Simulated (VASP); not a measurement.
BeTeS4: relaxation of cell and atoms with PBE

BeTeS4:

```
CELL_PARAMETERS angstrom
5.99824 0.00000 0.00000
0.00000 5.99824 0.00000
0.00000 0.00000 4.58268
ATOMIC_POSITIONS crystal
Be 0.50000 0.50000 0.50000
Te 0.50000 0.50000 0.00000
S 0.80577 0.80577 0.00000
S 0.19423 0.19423 0.00000
S 0.80577 0.19423 0.00000
S 0.19423 0.80577 0.00000
```

The cell was generated, and may not be a known phase.

```
Program                : VASP 6.6.1
Task                   : relaxation of cell and atoms
Functional             : PBE
Potentials or basis    : VASP PAW PBE potentials, release 64 (Be, Te, S)
Cutoff                 : 600 eV
k mesh                 : 2 × 2 × 3
Occupations            : gaussian, width 0.15 eV
Spin                   : no spin polarisation
Dipole correction      : no
Further INCAR settings : ALGO = Normal; EDIFF = 1e-07; IBRION = 2; EDIFFG = -0.08; NSW = 36; ISIF = 3
```

| Item | Value |
| --- | --- |
| Relaxed volume | 48.13 Å³/atom |
| Relaxed cell | a = 8.208 Å, b = 8.208 Å, c = 4.287 Å, α = 90.00°, β = 90.00°, γ = 90.00° |
| Space group after relaxing (to 0.1 Å) | P4/mmm (No. 123) |
| Energy gained by relaxing | 302.8 meV/atom |
| Ionic steps | 26 |
| Pressure after relaxing | -0.1 GPa |
| Largest force after relaxing | 0.056 eV/Å |
| Band gap on the k mesh | zero (bands 16 and 17 overlap by 0.04 eV) |

Forces on the atoms (eV/Å):
```
Be   0.000  0.000  0.000
Te   0.000  0.000  0.000
S   -0.039 -0.039  0.000
S    0.039  0.039  0.000
S   -0.039  0.039  0.000
S    0.039 -0.039  0.000
```

Stress tensor (GPa, compression positive):
```
-0.11  0.00  0.00
 0.00 -0.11  0.00
 0.00  0.00 -0.01
```

The path:
```tsv
step	energy change (eV)	largest force (eV/Å)	pressure (GPa)	volume (Å³)
1	0.0000	0.4568	3.05	164.88
2	-0.1860	0.6872	0.25	177.69
3	-0.2052	0.7487	-0.63	182.70
4	-0.3659	0.8334	-0.52	186.12
5	-0.2364	1.5023	2.96	196.32
6	-0.4779	0.6494	-0.13	189.02
7	-0.4819	0.2814	1.14	192.89
8	-0.5098	0.3200	0.33	190.77
9	-0.6076	0.2446	1.41	195.71
10	-0.6486	0.9772	2.86	201.14
11	-0.6694	1.0178	2.90	202.14
12	-0.7311	1.1736	2.96	205.15
13	-0.8194	1.6365	2.98	211.19
14	-0.7666	2.9061	3.65	223.37
15	-0.8235	2.2124	3.24	216.78
16	-0.9779	1.9834	2.55	221.56
17	-1.3186	1.3667	0.95	235.97
18	-1.6690	0.4226	-0.66	264.94
19	-1.7151	0.6148	-0.44	322.24
20	-1.7860	0.0613	-0.58	291.28
21	-1.7941	0.0667	-0.57	296.90
22	-1.7926	0.0305	-0.58	295.31
23	-1.8032	0.0065	-0.44	293.62
24	-1.8153	0.0882	-0.11	289.90
25	-1.8158	0.1081	-0.03	289.02
26	-1.8166	0.0557	-0.08	288.79
```

Final structure:
```
Be Te S
1.0
     8.20768    0.00000    0.00000
     0.00000    8.20768    0.00000
     0.00000    0.00000    4.28692
Be Te S
1 1 4
Direct
  0.50000 0.50000 0.50000
  0.50000 0.50000 0.00000
  0.87049 0.87049 0.00000
  0.12951 0.12951 0.00000
  0.87049 0.12951 0.00000
  0.12951 0.87049 0.00000
```

Levels at points of the mesh, in eV from the Fermi level:
```tsv
k point	band 14	band 15	band 16	band 17	band 18	band 19
(0.00, 0.00, 0.00)	-2.32	-2.32	0.10	0.17	0.17	1.08
(0.50, 0.00, 0.00)	-2.32	-2.32	-0.06	0.09	0.15	1.11
(0.50, 0.50, 0.00)	-2.32	-2.32	0.05	0.05	0.10	1.10
```

It took 10 min on 1 thread of Intel(R) Xeon(R) Processor (Emerald Rapids), on a shared host, peak memory 0.32 GiB.

Caveat: the k points lie up to 0.49 Å⁻¹ apart in the final cell; the volume moved by over 15 % at a fixed basis, so the end points are rough; semilocal functionals underestimate gaps, and a narrow one can read as zero; spin-orbit coupling is left out, which moves the levels of the heavy elements; this functional lacks dispersion, which binds layers or chains, so the pressure and a relaxed spacing across them are unreliable; the relaxation stopped at a loose force limit of 0.08 eV/Å, so its end isn't a converged minimum.
